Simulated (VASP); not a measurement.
# Br (R-3m) in VASP: further runs

Runs on Br. Level: PBE. Tasks: single point.

All numbers are computed with VASP 6.6.1; they aren't measurements. Logs are shortened: lines on timing, memory, paths and dates and some standing lists are left out, and cuts for length are marked.

## (1) The cell of the first run

The typed cell holds 2 atoms: a = 3.361 Å, b = 3.361 Å, c = 3.361 Å, α = 59.92°, β = 59.92°, γ = 59.92°.

## (2) Single point, PBE

INCAR

```
PREC = Accurate
ENCUT = 500
EDIFF = 1E-6
ISMEAR = -1
SIGMA = 0.05
LREAL = F
LASPH = T
NELM = 120
ALGO = Normal
ISIF = 2
LWAVE = F
LCHARG = F
GGA = PE
NBANDS = 14
GGA_COMPAT = F
```

KPOINTS

```
regular mesh
0
Gamma
  12 12 12
```

POSCAR

```
Br
1.0
    1.6786687242     -0.9691798398      2.7459978490
    0.0000000000      1.9383596795      2.7459978490
   -1.6786687242     -0.9691798398      2.7459978490
Br
2
Direct
    0.2500000000      0.2500000000      0.2500000000
   -0.2500000000     -0.2500000000     -0.2500000000
```

Potentials or basis: VASP PAW PBE potentials, release 64 (Br).

Run with:

```sh
> cat potpaw_PBE.64/Br/POTCAR > POTCAR
> mpirun -np 1 vasp_std > vasp.out
```

OUTCAR:

```text
PREC = Accurate
   ENCUT = 500
   EDIFF = 1E-6
   ISMEAR = -1
   LREAL = F
   LASPH = T
   NELM = 120
   ISIF = 2
   GGA = PE

 ion  position               nearest neighbor table
   1  0.250  0.250  0.250-   2 2.38   2 2.38   2 2.38   2 2.38   2 2.38   2 2.38
   2  0.750  0.750  0.750-   1 2.38   1 2.38   1 2.38   1 2.38   1 2.38   1 2.38

  LATTYP: Found a trigonal (rhomboedric) cell.
 ALAT       =     3.3612114533
 COS(alpha) =     0.5011518979

  Lattice vectors:

 A1 = (   1.6786687242,  -0.9691798398,   2.7459978490)
 A2 = (   0.0000000000,   1.9383596795,   2.7459978490)
 A3 = (  -1.6786687242,  -0.9691798398,   2.7459978490)

Analysis of symmetry for initial positions (statically):
=====================================================================
 Subroutine PRICEL returns following result:

  LATTYP: Found a trigonal (rhomboedric) cell.
 ALAT       =     2.3753661389
 COS(alpha) =     0.0011532263

  Lattice vectors:

 A1 = (   1.6786687242,   0.9691798398,   1.3729989245)
 A2 = (  -1.6786687242,   0.9691798398,   1.3729989245)
 A3 = (   0.0000000000,  -1.9383596795,   1.3729989245)

   2 primitive cells build up your supercell.

 Routine SETGRP: Setting up the symmetry group for a
 trigonal (rhombohedral) supercell.

 Subroutine GETGRP returns: Found 12 space group operations
 (whereof 12 operations were pure point group operations)
 out of a pool of 12 trial point group operations.

The static configuration has the point symmetry D_3d.

Analysis of symmetry for dynamics (positions and initial velocities):
=====================================================================
 Subroutine PRICEL returns following result:

  LATTYP: Found a trigonal (rhomboedric) cell.
 ALAT       =     2.3753661389
 COS(alpha) =     0.0011532263

  Lattice vectors:

 A1 = (   1.6786687242,   0.9691798398,   1.3729989245)
 A2 = (  -1.6786687242,   0.9691798398,   1.3729989245)
 A3 = (   0.0000000000,  -1.9383596795,   1.3729989245)

   2 primitive cells build up your supercell.

 Routine SETGRP: Setting up the symmetry group for a
 trigonal (rhombohedral) supercell.

 Subroutine GETGRP returns: Found 12 space group operations
[... 103 lines left out ...]
   EDIFFG = 0.1E-04   stopping-criterion for IOM
   NSW    =      0    number of steps for IOM
   IBRION =     -1    ionic relax: 0-MD 1-quasi-New 2-CG
   NFREE  =      0    steps in history (QN), initial steepest desc. (CG)
   ISIF   =      2    stress and relaxation
   ISYM   =      2    0-nonsym 1-usesym 2-fastsym
   POTIM  = 0.5000    time-step for ionic-motion
   TEBEG  =    0.0;   TEEND  =   0.0 temperature during run
   PSTRESS=    0.0 pullay stress
   NELECT =      14.0000    total number of electrons
   NUPDOWN=      -1.0000    fix difference up-down
   EMIN   =  10.00;   EMAX   =-10.00  energy-range for DOS
   EFERMI =   0.00;   METHOD = LEGACY
   ISMEAR =    -1;   SIGMA  =   0.05  broadening in eV -4-tet -1-fermi 0-gaus
   EFERMI_NEDOS =   21; number of points for ismear=-14 and -15
   IALGO  =     38    algorithm
   IMIX   =      4    mixing-type and parameters
     AMIX     =   0.40;   BMIX     =  1.00
     AMIX_MAG =   1.60;   BMIX_MAG =  1.00
  volume/ion in A,a.u.               =      13.40        90.45
  Fermi-wavevector in a.u.,A,eV,Ry     =   1.318390  2.491396 23.648997  1.738152
  Thomas-Fermi vector in A             =   2.448363
   LORBIT       =      0    0 simple, 1 ext, 2 COOP (PROOUT), +10 PAW based schemes
   GGA     = PE    functional components
   LHFCALC =     F    Hartree Fock is set to
   AEXX    =    0.0000 exact exchange contribution
   IVDW    =     0    specifies the selected vdW correction
   LEPSILON=     F    determine dielectric tensor
   LRPA    =     F    only Hartree local field effects (RPA)
 non-spin polarized calculation
  energy-cutoff  :      500.00
  volume of cell :       26.81
 maximum number of plane-waves:       700
 NGX is ok and might be reduce to    28

 number of electron      14.0000003 magnetization

 Free energy of the ion-electron system (eV)
  ---------------------------------------------------
  ext. energy  EPLUGINS =         0.00000000
  ---------------------------------------------------
  free energy    TOTEN  =         5.62214710 eV

  energy without entropy =        5.63265020  energy(sigma->0) =        5.62739865

 E-fermi :  13.3823     XC(G=0): -12.5515

 val. band max:       13.3555877610   @ k =   0.1667   0.1667   0.0000
 cond. band min:      13.3854350718   @ k =  -0.4167   0.3333  -0.0000
 fundamental gap:      0.0298473108
 Fermi energy:        13.3823337517

 k-point     1 :       0.0000    0.0000    0.0000
  band No.  band energies     occupation
      1     -11.4390      2.00000
      2       1.2581      2.00000
      3       5.1659      2.00000
      4       5.1966      2.00000
      5       5.1966      2.00000
      6      12.8124      1.99998
      7      12.8124      1.99998
      8      12.8255      1.99997
      9      15.8962      0.00000
     10      15.9317      0.00000
     11      15.9317      0.00000
     12      18.7209      0.00000
     13      18.7209      0.00000
     14      21.3326      0.00000
[... 377 lines left out ...]
      1      -7.2746      2.00000
      2      -6.4916      2.00000
      3       2.6388      2.00000
      4       4.8725      2.00000
      5       5.7448      2.00000
      6       9.0072      2.00000
      7      10.4312      2.00000
      8      12.7786      1.99999
      9      19.4952      0.00000
     10      20.0935      0.00000
     11      21.5087      0.00000
     12      25.9964      0.00000
     13      27.5184      0.00000
     14      27.5995      0.00000

 [... further k-points ...]

------------------------ aborting loop because EDIFF is reached ----------------------------------------

  FORCE on cell =-STRESS in cart. coord.  units (eV):
  Direction    XX          YY          ZZ          XY          YZ          ZX
  --------------------------------------------------------------------------------------
  -------------------------------------------------------------------------------------
  Total       25.6309149     25.6309149     25.7122062     -0.0000000     -0.0000000      0.0000000
  in kB     1531.9827548   1531.9827547   1536.8416104     -0.0000000     -0.0000000      0.0000000
  external PRESSURE =    1533.6023733 kB  Pullay stress =       0.0000000 kB

 VOLUME and BASIS-vectors are now :
 -----------------------------------------------------------------------------
  energy-cutoff  :      500.00
  volume of cell :       26.81
      direct lattice vectors                 reciprocal lattice vectors
     1.678668724 -0.969179840  2.745997849     0.297855076 -0.171966708  0.121388782
     0.000000000  1.938359679  2.745997849     0.000000000  0.343933416  0.121388782
    -1.678668724 -0.969179840  2.745997849    -0.297855076 -0.171966708  0.121388782

 POSITION                                       TOTAL-FORCE (eV/Angst)
 -----------------------------------------------------------------------------------
      0.00000     -0.00000      2.05950         0.000000      0.000000      0.000000
      0.00000     -0.00000      6.17850        -0.000000     -0.000000     -0.000000
 -----------------------------------------------------------------------------------
    total drift:                               -0.000000     -0.000000     -0.000000

  FREE ENERGIE OF THE ION-ELECTRON SYSTEM (eV)
  ---------------------------------------------------
  free  energy   TOTEN  =         5.6221470981 eV

  energy  without entropy=        5.6326501968  energy(sigma->0) =        5.62739865
```

stdout:

```text
POSCAR found type information on POSCAR Br
 POSCAR found :  1 types and       2 ions
 scaLAPACK will be used
 LDA part: xc-table for (Slater+PW92), standard interpolation
 POSCAR, INCAR and KPOINTS ok, starting setup
 FFT: planning ... GRIDC
 FFT: planning ... GRID_SOFT
 FFT: planning ... GRID
 WAVECAR not read
 entering main loop
```

Wall time 88 s (1 thread of Intel Xeon (Emerald Rapids), shared host); peak memory 0.19 GiB.

What came out:

| Quantity | Value |
| --- | --- |
| Free energy | 5.6221 eV |
| Pressure | 153.4 GPa |
| Band gap on the k mesh | zero (bands 7 and 8 overlap by 8.22 eV) |

Stress tensor (GPa, compression positive):
```
153.20   0.00   0.00
  0.00 153.20   0.00
  0.00   0.00 153.68
```

Caveat: the cell stands under pressure.

## (3) Single point, PBE

This run uses another cell than the first one, of 16.38 Å³/atom.

INCAR

```
SYSTEM = Br
PREC = Accurate
ENCUT = 500
EDIFF = 1E-6
ISMEAR = -1
SIGMA = 0.05
LREAL = .FALSE.
LASPH = .TRUE.
NELM = 120
ALGO = Normal
ISIF = 2
LWAVE = .FALSE.
LCHARG = .TRUE.
GGA = PE
LELF = .TRUE.
LVHAR = .TRUE.
NBANDS = 14
GGA_COMPAT = .FALSE.
```

KPOINTS

```
regular mesh
0
G
  12 12 12
  0 0 0
```

POSCAR

```
Br
1.0
    1.7947958538     -1.0362258694      2.9359607902
    0.0000000000      2.0724517387      2.9359607902
   -1.7947958538     -1.0362258694      2.9359607902
Br
2
Direct
    0.2500000000      0.2500000000      0.2500000000
   -0.2500000000     -0.2500000000     -0.2500000000
```

Potentials or basis: VASP PAW PBE potentials, release 64 (Br).

Run with:

```sh
> cat potpaw_PBE.64/Br/POTCAR > POTCAR
> mpirun -np 1 vasp_std > vasp.out
```

Run time: 63 s. Hardware: 1 thread of Intel Xeon 8481C, shared host; peak memory 0.21 GiB.

Results (log left out):

```
Free energy            : 1.3507 eV
Pressure               : 80.7 GPa
Band gap on the k mesh : zero (bands 7 and 8 overlap by 6.68 eV)
```

Stress tensor (GPa, compression positive):
```
80.60  0.00  0.00
 0.00 80.60  0.00
 0.00  0.00 80.88
```

Levels at points of the mesh, in eV from the Fermi level:
```
           k point  band 3  band 4  band 5  band 6  band 7  band 8  band 9  band 10  band 11  band 12
(0.00, 0.00, 0.00)   -6.64   -6.61   -6.61   -0.50   -0.50   -0.48    4.06     4.09     4.09     6.39
(0.50, 0.00, 0.00)   -5.19   -5.19   -5.18   -5.18   -4.43   -4.43    8.67     8.67    10.76    10.76
(0.50, 0.50, 0.00)  -11.35   -8.86   -8.84    0.53    1.45    1.46    3.24     9.02    12.51    12.95
(0.50, 0.50, 0.50)   -5.17   -5.17   -5.17   -5.17   -4.42   -4.42    8.66     8.66    10.77    10.77
```

Caveat: the cell stands under pressure.

## (4) Single point, PBE

This run uses another cell than the first one, of 11.91 Å³/atom.

INCAR

```
SYSTEM = Br
  PREC = Accurate
  ENCUT = 500
  EDIFF = 1E-6
  ISMEAR = -1
  SIGMA = 0.05
  LREAL = .FALSE.
  LASPH = .TRUE.
  NELM = 120
  ALGO = Normal
  ISIF = 2
  LWAVE = .FALSE.
  LCHARG = .TRUE.
  GGA = PE
  LELF = .TRUE.
  LVHAR = .TRUE.
  NBANDS = 14
  GGA_COMPAT = .FALSE.
```

KPOINTS

```
Automatic mesh
0
G
  12 12 12
  0 0 0
```

POSCAR

```
Br
1.0
    1.6140394974     -0.9318661383      2.6402761452
    0.0000000000      1.8637322766      2.6402761452
   -1.6140394974     -0.9318661383      2.6402761452
Br
2
Direct
    0.2500000000      0.2500000000      0.2500000000
   -0.2500000000     -0.2500000000     -0.2500000000
```

Run with:

```sh
> cat potpaw_PBE.64/Br/POTCAR > POTCAR
> mpirun -np 1 vasp_std > vasp.out
```

Wall time 25 s (1 thread of Intel Xeon 8481C, shared host); peak memory 0.17 GiB.

Results (log left out):

- Free energy: 9.0060 eV
- Pressure: 217.0 GPa
- Band gap on the k mesh: zero (bands 7 and 8 overlap by 7.92 eV)

Stress tensor (GPa, compression positive):
```
216.74   0.00   0.00
  0.00 216.74   0.00
  0.00   0.00 217.52
```

Levels at points of the mesh, in eV from the Fermi level:
```
           k point  band 5  band 6  band 7  band 8  band 9  band 10
(0.00, 0.00, 0.00)   -8.85   -0.26   -0.26   -0.25    1.84     1.88
(0.50, 0.00, 0.00)   -7.26   -7.26   -4.87   -4.87    9.30     9.30
(0.50, 0.50, 0.00)  -12.23   -2.73    3.05    3.06    6.26     8.51
(0.50, 0.50, 0.50)   -7.25   -7.25   -4.85   -4.85    9.28     9.28
```

Caveat: the cell stands under pressure.

## (5) Single point, PBE (13.40 Å³/atom)

INCAR

```
SYSTEM = Br
PREC = Accurate
ENCUT = 500
EDIFF = 1E-6
ISMEAR = -1
SIGMA = 0.05
LREAL = .FALSE.
LASPH = .TRUE.
NELM = 120
ALGO = Normal
ISIF = 2
LWAVE = .FALSE.
LCHARG = .FALSE.
GGA = PE
NBANDS = 14
GGA_COMPAT = .FALSE.
```

KPOINTS

```
regular mesh
0
G
  12 12 12
  0 0 0
```

POSCAR

```
Br
1.0
    1.6786687242     -0.9691798398      2.7459978490
    0.0000000000      1.9383596796      2.7459978490
   -1.6786687242     -0.9691798398      2.7459978490
Br
2
Direct
    0.2500000000      0.2500000000      0.2500000000
   -0.2500000000     -0.2500000000     -0.2500000000
```

Potentials or basis: VASP PAW PBE potentials, release 64 (Br).

Run with:

```sh
> cat potpaw_PBE.64/Br/POTCAR > POTCAR
> mpirun -np 1 vasp_std > vasp.out
```

OUTCAR:

```text
SYSTEM = Br
   PREC = Accurate
   ENCUT = 500
   EDIFF = 1E-6
   ISMEAR = -1
   LREAL = .FALSE.
   LASPH = .TRUE.
   NELM = 120
   ISIF = 2
   GGA = PE

 ion  position               nearest neighbor table
   1  0.250  0.250  0.250-   2 2.38   2 2.38   2 2.38   2 2.38   2 2.38   2 2.38
   2  0.750  0.750  0.750-   1 2.38   1 2.38   1 2.38   1 2.38   1 2.38   1 2.38

  LATTYP: Found a trigonal (rhomboedric) cell.
 ALAT       =     3.3612114534
 COS(alpha) =     0.5011518979

  Lattice vectors:

 A1 = (   1.6786687242,  -0.9691798398,   2.7459978490)
 A2 = (   0.0000000000,   1.9383596796,   2.7459978490)
 A3 = (  -1.6786687242,  -0.9691798398,   2.7459978490)

Analysis of symmetry for initial positions (statically):
=====================================================================
 Subroutine PRICEL returns following result:

  LATTYP: Found a trigonal (rhomboedric) cell.
 ALAT       =     2.3753661390
 COS(alpha) =     0.0011532263

  Lattice vectors:

 A1 = (   1.6786687242,   0.9691798398,   1.3729989245)
 A2 = (  -1.6786687242,   0.9691798398,   1.3729989245)
 A3 = (   0.0000000000,  -1.9383596796,   1.3729989245)
[... 195 lines left out ...]
      6      12.8124      1.99998
      7      12.8124      1.99998
      8      12.8255      1.99997
      9      15.8962      0.00000
     10      15.9317      0.00000
     11      15.9317      0.00000
     12      18.7209      0.00000
     13      18.7209      0.00000
     14      21.3326      0.00000
[... 377 lines left out ...]
      1      -7.2746      2.00000
      2      -6.4916      2.00000
      3       2.6388      2.00000
      4       4.8725      2.00000
      5       5.7448      2.00000
      6       9.0072      2.00000
      7      10.4312      2.00000
      8      12.7786      1.99999
      9      19.4952      0.00000
     10      20.0935      0.00000
     11      21.5087      0.00000
     12      25.9964      0.00000
     13      27.5184      0.00000
     14      27.5995      0.00000

 [... further k-points ...]

------------------------ aborting loop because EDIFF is reached ----------------------------------------

  FORCE on cell =-STRESS in cart. coord.  units (eV):
  Direction    XX          YY          ZZ          XY          YZ          ZX
  --------------------------------------------------------------------------------------
  -------------------------------------------------------------------------------------
  Total       25.6309149     25.6309149     25.7122062      0.0000000      0.0000000      0.0000000
  in kB     1531.9827563   1531.9827563   1536.8416125      0.0000000      0.0000000      0.0000000
  external PRESSURE =    1533.6023750 kB  Pullay stress =       0.0000000 kB

 VOLUME and BASIS-vectors are now :
 -----------------------------------------------------------------------------
  energy-cutoff  :      500.00
  volume of cell :       26.81
      direct lattice vectors                 reciprocal lattice vectors
     1.678668724 -0.969179840  2.745997849     0.297855076 -0.171966708  0.121388782
     0.000000000  1.938359680  2.745997849     0.000000000  0.343933416  0.121388782
    -1.678668724 -0.969179840  2.745997849    -0.297855076 -0.171966708  0.121388782

 POSITION                                       TOTAL-FORCE (eV/Angst)
 -----------------------------------------------------------------------------------
      0.00000      0.00000      2.05950         0.000000      0.000000     -0.000000
      0.00000      0.00000      6.17850         0.000000      0.000000      0.000000
 -----------------------------------------------------------------------------------
    total drift:                               -0.000000     -0.000000     -0.000000

  FREE ENERGIE OF THE ION-ELECTRON SYSTEM (eV)
  ---------------------------------------------------
  free  energy   TOTEN  =         5.6221470984 eV

  energy  without entropy=        5.6326501971  energy(sigma->0) =        5.62739865
```

OSZICAR:

```text
N       E                     dE             d eps       ncg     rms          rms(c)
DAV:   1     0.779627753823E+02    0.77963E+02   -0.67286E+03  5300   0.900E+02
DAV:   2     0.841268087365E+01   -0.69550E+02   -0.62908E+02  7190   0.174E+02
DAV:   3     0.555054391907E+01   -0.28621E+01   -0.28283E+01  6796   0.369E+01
DAV:   4     0.553965110401E+01   -0.10893E-01   -0.10884E-01  6270   0.259E+00
DAV:   5     0.553960085264E+01   -0.50251E-04   -0.50251E-04  6828   0.155E-01    0.487E+01
DAV:   6     0.560361077606E+01    0.64010E-01   -0.41934E-02  5778   0.117E+00    0.284E+01
DAV:   7     0.562107224508E+01    0.17461E-01   -0.46326E-02  6156   0.132E+00    0.606E-01
DAV:   8     0.562214009377E+01    0.10678E-02   -0.23461E-03  6282   0.318E-01    0.681E-02
DAV:   9     0.562214821809E+01    0.81243E-05   -0.83032E-05  6930   0.584E-02    0.286E-02
DAV:  10     0.562214680222E+01   -0.14159E-05   -0.22710E-06  6010   0.109E-02    0.137E-02
DAV:  11     0.562214709837E+01    0.29615E-06   -0.56279E-07  4164   0.707E-03
   1 F= 0.56221471E+01 E0= 0.56273986E+01  d E =-.105031E-01
```

stdout:

```text
POSCAR found type information on POSCAR Br
 POSCAR found :  1 types and       2 ions
 scaLAPACK will be used
 LDA part: xc-table for (Slater+PW92), standard interpolation
 POSCAR, INCAR and KPOINTS ok, starting setup
 FFT: planning ... GRIDC
 FFT: planning ... GRID_SOFT
 FFT: planning ... GRID
 WAVECAR not read
 entering main loop
```

Wall time 66 s (1 thread of Intel Xeon 8481C, shared host); peak memory 0.19 GiB.

What came out:

* Free energy: 5.6221 eV
* Pressure: 153.4 GPa
* Band gap on the k mesh: zero (bands 7 and 8 overlap by 8.22 eV)

Stress tensor (GPa, compression positive):
```
153.20   0.00   0.00
  0.00 153.20   0.00
  0.00   0.00 153.68
```

Caveat: the cell stands under pressure.

## (6) Overview

| cell | gap on the mesh (eV) | pressure (GPa) |
| --- | --- | --- |
| a = 3.361 Å, angles 59.9°, 2 atoms | none | 153.4 |
| a = 3.594 Å, angles 59.9°, 2 atoms | none | 80.7 |
| a = 3.232 Å, angles 59.9°, 2 atoms | none | 217.0 |

Alike in all rows: task single point; level PBE; potentials or basis VASP PAW PBE potentials, release 64 (Br); no spin polarisation; k mesh 12 × 12 × 12; cutoff (eV) 500; smearing fermi-dirac 0.05 eV.

Caveats: the cell stands under pressure.

Absolute energies hang on the potentials; compare differences alone.

The gap in the log of VASP goes by the Fermi energy; the results here count the filled bands.